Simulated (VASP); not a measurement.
# Mn (Fm-3m) in VASP: notebook

Mn is run at these levels: PBE; tasks: single point.

All numbers are computed with VASP 6.6.1; they aren't measurements. Logs are shortened: lines on timing, memory, paths and dates and some standing lists are left out, and cuts for length are marked.

**1. The cell of the first run**

The structure is cubic, space group Fm-3m (No. 225). The conventional cell has a = 3.504 Å, b = 3.504 Å, c = 3.504 Å, α = 90.00°, β = 90.00°, γ = 90.00°. Within 3.3 Å of Mn (site symmetry m-3m) lie 12 Mn at 2.48 Å.

This isn't the form of Mn at room conditions, which is a 58-atom cubic cell.

**2. Single point, PBE**

INCAR reads:

```
  PREC = Accurate
  ENCUT = 520
  EDIFF = 1E-6
  ISMEAR = -1
  SIGMA = 0.06122561905347299
  LREAL = F
  LASPH = T
  NELM = 100
  ALGO = Normal
  ISIF = 2
  LWAVE = F
  LCHARG = T
  GGA = PE
  LELF = T
  LVHAR = T
  NBANDS = 12
```

KPOINTS reads:

```
regular mesh
0
Gamma
  53 53 53
```

POSCAR reads:

```
Mn
1.0
    0.0000000000      1.7518864012      1.7518864012
    1.7518864012      0.0000000000      1.7518864012
    1.7518864012      1.7518864012      0.0000000000
Mn
1
Direct
    0.0000000000      0.0000000000      0.0000000000
```

Potentials or basis: VASP PAW PBE potentials, release 64 (Mn_pv).

The run is started by

```console
> cat potpaw_PBE.64/Mn_pv/POTCAR > POTCAR
> mpirun -np 1 vasp_std > vasp.out
```

OUTCAR:

```text
PREC = Accurate
   ENCUT = 520
   EDIFF = 1E-6
   ISMEAR = -1
   LREAL = F
   LASPH = T
   NELM = 100
   ISIF = 2
   GGA = PE

 ion  position               nearest neighbor table
   1  0.000  0.000  0.000-

  LATTYP: Found a face centered cubic cell.
 ALAT       =     3.5037728024

  Lattice vectors:

 A1 = (   0.0000000000,   1.7518864012,   1.7518864012)
 A2 = (   1.7518864012,   0.0000000000,   1.7518864012)
 A3 = (   1.7518864012,   1.7518864012,   0.0000000000)

Analysis of symmetry for initial positions (statically):
=====================================================================
 Subroutine PRICEL returns:
 Original cell was already a primitive cell.

 Routine SETGRP: Setting up the symmetry group for a
 face centered cubic supercell.

 Subroutine GETGRP returns: Found 48 space group operations
 (whereof 48 operations were pure point group operations)
 out of a pool of 48 trial point group operations.

The static configuration has the point symmetry O_h .

Analysis of symmetry for dynamics (positions and initial velocities):
=====================================================================
 Subroutine PRICEL returns:
 Original cell was already a primitive cell.

 Routine SETGRP: Setting up the symmetry group for a
 face centered cubic supercell.

 Subroutine GETGRP returns: Found 48 space group operations
 (whereof 48 operations were pure point group operations)
 out of a pool of 48 trial point group operations.

The dynamic configuration has the point symmetry O_h .

 Subroutine INISYM returns: Found 48 space group operations
 (whereof 48 operations are pure point group operations),
 and found     1 'primitive' translations

----------------------------------------------------------------------------------------

                                     Primitive cell

  volume of cell :      10.7534

  direct lattice vectors                    reciprocal lattice vectors
     0.000000000  1.751886401  1.751886401    -0.285406633  0.285406633  0.285406633
     1.751886401  0.000000000  1.751886401     0.285406633 -0.285406633  0.285406633
     1.751886401  1.751886401  0.000000000     0.285406633  0.285406633 -0.285406633

  length of vectors
     2.477541508  2.477541508  2.477541508     0.494338790  0.494338790  0.494338790

  position of ions in fractional coordinates (direct lattice)
     0.000000000  0.000000000  0.000000000

  ion indices of the primitive-cell ions
   primitive index   ion index
                 1           1

[... 79 lines left out ...]
   POTIM  = 0.5000    time-step for ionic-motion
   TEBEG  =    0.0;   TEEND  =   0.0 temperature during run
   PSTRESS=    0.0 pullay stress
   NELECT =      13.0000    total number of electrons
   NUPDOWN=      -1.0000    fix difference up-down
   EMIN   =  10.00;   EMAX   =-10.00  energy-range for DOS
   EFERMI =   0.00;   METHOD = LEGACY
   ISMEAR =    -1;   SIGMA  =   0.06  broadening in eV -4-tet -1-fermi 0-gaus
   EFERMI_NEDOS =   21; number of points for ismear=-14 and -15
   IALGO  =     38    algorithm
   IMIX   =      4    mixing-type and parameters
     AMIX     =   0.40;   BMIX     =  1.00
     AMIX_MAG =   1.60;   BMIX_MAG =  1.00
  volume/ion in A,a.u.               =      10.75        72.57
  Fermi-wavevector in a.u.,A,eV,Ry     =   1.743974  3.295633 41.381376  3.041445
  Thomas-Fermi vector in A             =   2.815943
   LORBIT       =      0    0 simple, 1 ext, 2 COOP (PROOUT), +10 PAW based schemes
   GGA     = PE    functional components
   LHFCALC =     F    Hartree Fock is set to
   AEXX    =    0.0000 exact exchange contribution
   IVDW    =     0    specifies the selected vdW correction
   LEPSILON=     F    determine dielectric tensor
   LRPA    =     F    only Hartree local field effects (RPA)
 non-spin polarized calculation
  energy-cutoff  :      520.00
  volume of cell :       10.75
 maximum number of plane-waves:       303
   NGX =  9   NGY =  9   NGZ =  9

 number of electron      12.9999998 magnetization

 Free energy of the ion-electron system (eV)
  ---------------------------------------------------
  ext. energy  EPLUGINS =         0.00000000
  ---------------------------------------------------
  free energy    TOTEN  =        -8.92479684 eV

  energy without entropy =       -8.90609367  energy(sigma->0) =       -8.91544525

 E-fermi :  10.4904     XC(G=0): -14.0180

 val. band max:       10.4901038909   @ k =  -0.2075   0.1887   0.0000
 cond. band min:      10.4906194145   @ k =   0.2453   0.1698   0.0755
 fundamental gap:      0.0005155237
 Fermi energy:        10.4903977053

 k-point     1 :       0.0000    0.0000    0.0000
  band No.  band energies     occupation
      1     -37.1672      2.00000
      2     -37.1672      2.00000
      3     -37.1672      2.00000
      4       2.1848      2.00000
      5       9.3430      2.00000
      6       9.3430      2.00000
      7       9.3430      2.00000
      8      11.0282      0.00031
      9      11.0282      0.00031
     10      31.8804      0.00000
     11      37.6892      0.00000
     12      37.6892      0.00000
[... 331 lines left out ...]
 k-point    24 :       0.4340    0.0000    0.0000
  band No.  band energies     occupation
      1     -37.8924      2.00000
      2     -37.2622      2.00000
      3     -37.2622      2.00000
      4       5.9178      2.00000
      5       9.2698      2.00000
      6       9.2698      2.00000
      7      10.4862      1.03391
      8      12.0891      0.00000
      9      12.0891      0.00000
     10      20.3193      0.00000
     11      30.8718      0.00000
     12      36.8358      0.00000

 [... further k-points ...]

------------------------ aborting loop because EDIFF is reached ----------------------------------------

  FORCE on cell =-STRESS in cart. coord.  units (eV):
  Direction    XX          YY          ZZ          XY          YZ          ZX
  --------------------------------------------------------------------------------------
  -------------------------------------------------------------------------------------
  Total       -0.0213314     -0.0213314     -0.0213314      0.0000000     -0.0000000      0.0000000
  in kB       -3.1782032     -3.1782032     -3.1782032      0.0000000     -0.0000000      0.0000000
  external PRESSURE =      -3.1782032 kB  Pullay stress =       0.0000000 kB

 VOLUME and BASIS-vectors are now :
 -----------------------------------------------------------------------------
  energy-cutoff  :      520.00
  volume of cell :       10.75
      direct lattice vectors                 reciprocal lattice vectors
     0.000000000  1.751886401  1.751886401    -0.285406633  0.285406633  0.285406633
     1.751886401  0.000000000  1.751886401     0.285406633 -0.285406633  0.285406633
     1.751886401  1.751886401  0.000000000     0.285406633  0.285406633 -0.285406633

 POSITION                                       TOTAL-FORCE (eV/Angst)
 -----------------------------------------------------------------------------------
      0.00000      0.00000      0.00000         0.000000     -0.000000     -0.000000
 -----------------------------------------------------------------------------------
    total drift:                                0.000000     -0.000000      0.000000

  FREE ENERGIE OF THE ION-ELECTRON SYSTEM (eV)
  ---------------------------------------------------
  free  energy   TOTEN  =        -8.9247968433 eV

  energy  without entropy=       -8.9060936651  energy(sigma->0) =       -8.91544525
```

OSZICAR:

```text
N       E                     dE             d eps       ncg     rms          rms(c)
DAV:   1     0.788155870543E+02    0.78816E+02   -0.77928E+03 88964   0.139E+03
DAV:   2    -0.922015185591E+01   -0.88036E+02   -0.84509E+02 89612   0.317E+02
DAV:   3    -0.106093454876E+02   -0.13892E+01   -0.13845E+01 95580   0.465E+01
DAV:   4    -0.106177251253E+02   -0.83796E-02   -0.83793E-02 94912   0.351E+00
DAV:   5    -0.106178316617E+02   -0.10654E-03   -0.10654E-03 95272   0.394E-01    0.131E+01
DAV:   6    -0.898878699654E+01    0.16290E+01   -0.45816E+00 90396   0.433E+01    0.194E+00
DAV:   7    -0.893668322198E+01    0.52104E-01   -0.17246E-01 94296   0.781E+00    0.809E-01
DAV:   8    -0.892525472033E+01    0.11429E-01   -0.35909E-03 96004   0.976E-01    0.222E-01
DAV:   9    -0.892480670972E+01    0.44801E-03   -0.10666E-03 91868   0.589E-01    0.298E-02
DAV:  10    -0.892480007831E+01    0.66314E-05   -0.10149E-05 95296   0.447E-02    0.609E-03
DAV:  11    -0.892479649907E+01    0.35792E-05   -0.17799E-07 56796   0.544E-03    0.557E-04
DAV:  12    -0.892479684332E+01   -0.34426E-06   -0.27431E-08 45652   0.238E-03
   1 F= -.89247968E+01 E0= -.89154453E+01  d E =-.187032E-01
```

Run time: 7 min. Hardware: 1 thread of Oxide Virtual Turin-like, shared host; peak memory 0.49 GiB.

What came out:

* Free energy: -8.9248 eV
* Pressure: -0.3 GPa
* Band gap on the k mesh: zero (an odd number of electrons rules out a gap without spin polarisation)

Levels at points of the mesh, in eV from the Fermi level:
```tsv
k point	band 5	band 6	band 7	band 8	band 9	band 10
(0.00, 0.00, 0.00)	-1.15	-1.15	-1.15	0.54	0.54	21.39
```

Caveat: the run has no spin polarisation. Spin polarisation is off, so any magnetic state and its effect on volume and gap are missing.

**3. Single point, PBE**

This run uses another cell than the first one, of 10.97 Å³/atom.

INCAR reads:

```
SYSTEM = Mn
PREC     = Accurate       ! precision mode
ENCUT    = 520            ! plane-wave cutoff, eV
EDIFF    = 1E-7           ! SCF threshold, eV
ISMEAR   = -1             ! smearing method
SIGMA    = 0.06122561905347299 ! smearing width, eV
LREAL    = .FALSE.        ! projectors in reciprocal space
LASPH    = .TRUE.         ! aspherical terms in the spheres
NELM     = 100            ! most SCF steps
ALGO     = Normal         ! electronic algorithm
ISIF     = 2              ! what is computed and relaxed
LWAVE    = .FALSE.        ! write WAVECAR
LCHARG   = .TRUE.         ! write CHGCAR
GGA      = PE             ! functional
LELF     = .TRUE.         ! ELF
LVHAR    = .TRUE.       
NBANDS   = 12             ! bands
```

KPOINTS reads:

```
Automatic mesh
0
G
  53 53 53
  0 0 0
```

POSCAR reads:

```
Mn
1.0
    0.0000000000      1.7634886360      1.7634886360
    1.7634886360      0.0000000000      1.7634886360
    1.7634886360      1.7634886360      0.0000000000
Mn
1
Direct
    0.0000000000      0.0000000000      0.0000000000
```

Potentials or basis: VASP PAW PBE potentials, release 64 (Mn_pv).

The run is started by

```console
> cat potpaw_PBE.64/Mn_pv/POTCAR > POTCAR
> mpirun -np 1 vasp_std > vasp.out
```

Wall time 9.3 min (1 thread of Oxide Virtual Turin-like, shared host); peak memory 0.51 GiB.

The run converged. Its results:

| Item | Value |
| --- | --- |
| Free energy | -8.9209 eV |
| Pressure | -5.6 GPa |
| Band gap on the k mesh | zero (an odd number of electrons rules out a gap without spin polarisation) |

Levels at points of the mesh, in eV from the Fermi level:
```tsv
k point	band 5	band 6	band 7	band 8	band 9	band 10
(0.00, 0.00, 0.00)	-1.11	-1.11	-1.11	0.52	0.52	21.26
```

Caveat: the cell stands under tension; the run has no spin polarisation. Spin polarisation is off, so any magnetic state and its effect on volume and gap are missing.

**4. Single point, PBE**

This run uses another cell than the first one, of 11.18 Å³/atom.

INCAR reads:

```
SYSTEM = Mn
PREC = Accurate ; ENCUT = 520
EDIFF = 1E-6 ; ISMEAR = -1
SIGMA = 0.06122561905347299 ; LREAL = .FALSE.
LASPH = .TRUE. ; NELM = 80
ALGO = Normal ; ISIF = 2
LWAVE = .FALSE. ; LCHARG = .TRUE.
GGA = PE ; LELF = .TRUE.
LVHAR = .TRUE. ; NBANDS = 12
```

KPOINTS reads:

```
regular mesh
0
G
  53 53 53
  0 0 0
```

POSCAR reads:

```
Mn
1.0
    0.0000000000      1.7749401818      1.7749401818
    1.7749401818      0.0000000000      1.7749401818
    1.7749401818      1.7749401818      0.0000000000
Mn
1
Direct
    0.0000000000      0.0000000000      0.0000000000
```

The run is started by

```console
> cat potpaw_PBE.64/Mn_pv/POTCAR > POTCAR
> mpirun -np 1 vasp_std > vasp.out
```

Run time: 4.8 min. Hardware: 1 thread of Oxide Virtual Turin-like, shared host; peak memory 0.51 GiB.

Results (log left out):

| Property | Result |
| --- | --- |
| Free energy | -8.9102 eV |
| Pressure | -10.3 GPa |
| Band gap on the k mesh | zero (an odd number of electrons rules out a gap without spin polarisation) |

Levels at points of the mesh, in eV from the Fermi level:
| k point | band 4 | band 5 | band 6 | band 7 | band 8 | band 9 | band 10 | band 11 |
| --- | --- | --- | --- | --- | --- | --- | --- | --- |
| (0.00, 0.00, 0.00) | -8.13 | -1.08 | -1.08 | -1.08 | 0.51 | 0.51 | 21.12 | 26.67 |

Caveat: the cell stands under tension; the run has no spin polarisation.

**5. Single point, PBE**

This run uses another cell than the first one, of 11.40 Å³/atom.

INCAR reads:

```
SYSTEM = Mn
PREC     = Accurate       ! precision mode
ENCUT    = 520            ! plane-wave cutoff, eV
EDIFF    = 1E-6           ! SCF threshold, eV
ISMEAR   = -1             ! smearing method
SIGMA    = 0.06122561905347299 ! smearing width, eV
LREAL    = .FALSE.        ! projectors in reciprocal space
LASPH    = .TRUE.         ! aspherical terms in the spheres
NELM     = 80             ! most SCF steps
ALGO     = Normal         ! electronic algorithm
ISIF     = 2              ! what is computed and relaxed
LWAVE    = .FALSE.        ! write WAVECAR
LCHARG   = .FALSE.        ! write CHGCAR
GGA      = PE             ! functional
NBANDS   = 12             ! bands
```

KPOINTS is that of step 4.

POSCAR reads:

```
Mn
1.0
    0.0000000000      1.7862458381      1.7862458381
    1.7862458381      0.0000000000      1.7862458381
    1.7862458381      1.7862458381      0.0000000000
Mn
1
Direct
    0.0000000000      0.0000000000      0.0000000000
```

The run is started by

```console
> cat potpaw_PBE.64/Mn_pv/POTCAR > POTCAR
> mpirun -np 1 vasp_std > vasp.out
```

Run time: 4 min. Hardware: 1 thread of Oxide Virtual Turin-like, shared host; peak memory 0.54 GiB.

The run converged. Its results:

```yaml
Free_energy: -8.8936 eV
Pressure: -14.6 GPa
Band_gap_on_the_k_mesh: zero (an odd number of electrons rules out a gap without spin polarisation)
```

Levels at points of the mesh, in eV from the Fermi level:
| k point | band 5 | band 6 | band 7 | band 8 | band 9 | band 10 |
| --- | --- | --- | --- | --- | --- | --- |
| (0.00, 0.00, 0.00) | -1.05 | -1.05 | -1.05 | 0.49 | 0.49 | 20.99 |

Caveat: the cell stands under tension; the run has no spin polarisation.

**6. Overview**

```tsv
cell	gap on the mesh (eV)	pressure (GPa)
a = 2.478 Å, angles 60.0°, 1 atom	none	-0.3
a = 2.494 Å, angles 60.0°, 1 atom	none	-5.6
a = 2.510 Å, angles 60.0°, 1 atom	none	-10.3
a = 2.526 Å, angles 60.0°, 1 atom	none	-14.6
```

Alike in all rows: task single point; level PBE; potentials or basis VASP PAW PBE potentials, release 64 (Mn_pv); no spin polarisation; k mesh 53 × 53 × 53; cutoff (eV) 520; smearing fermi-dirac 0.0612256 eV.

Caveats: the run has no spin polarisation; the cell stands under tension (at least some runs).

Total energies depend on the potentials used, so only differences within one code and one set of settings carry meaning.
